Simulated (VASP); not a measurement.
BaTe, 2 atoms in the cell. Symmetry: Fm-3m, No. 225, cubic system. The conventional cell has a = 6.820 Å, b = 6.820 Å, c = 6.820 Å, α = 90.00°, β = 90.00°, γ = 90.00°. Within 4.5 Å of Ba (site symmetry m-3m) lie 6 Te at 3.41 Å. Within 4.5 Å of Te (site symmetry m-3m) lie 6 Ba at 3.41 Å. 

```yaml
Program: VASP 6.6.1
Task: single point
Functional: PBE
Potentials_or_basis: VASP PAW PBE potentials, release 64 (Ba_sv, Te)
Cutoff: 520 eV
k_mesh: 5 × 5 × 5
Occupations: fermi-dirac, width 0.05 eV
Spin: no spin polarisation
Dipole_correction: no
Further_INCAR_settings: ALGO = Normal; EDIFF = 1e-06; NBANDS = 15
```

Potentials or basis: VASP PAW PBE potentials, release 64 (Ba_sv, Te).

The run is started by

```console
$ cat potpaw_PBE.64/Ba_sv/POTCAR potpaw_PBE.64/Te/POTCAR > POTCAR
$ mpirun -np 1 vasp_std > vasp.out
```

Hardware: 1 thread of AMD EPYC 9R45 96-Core Processor (Zen 5), with other jobs on the host.

Q: How long does it take, and how much memory?

A: Wall time 6.7 s on 1 thread of AMD EPYC 9R45 96-Core Processor (Zen 5), with other jobs on the host, peak memory 0.17 GiB. Counts: scf iterations 13, k points 10.
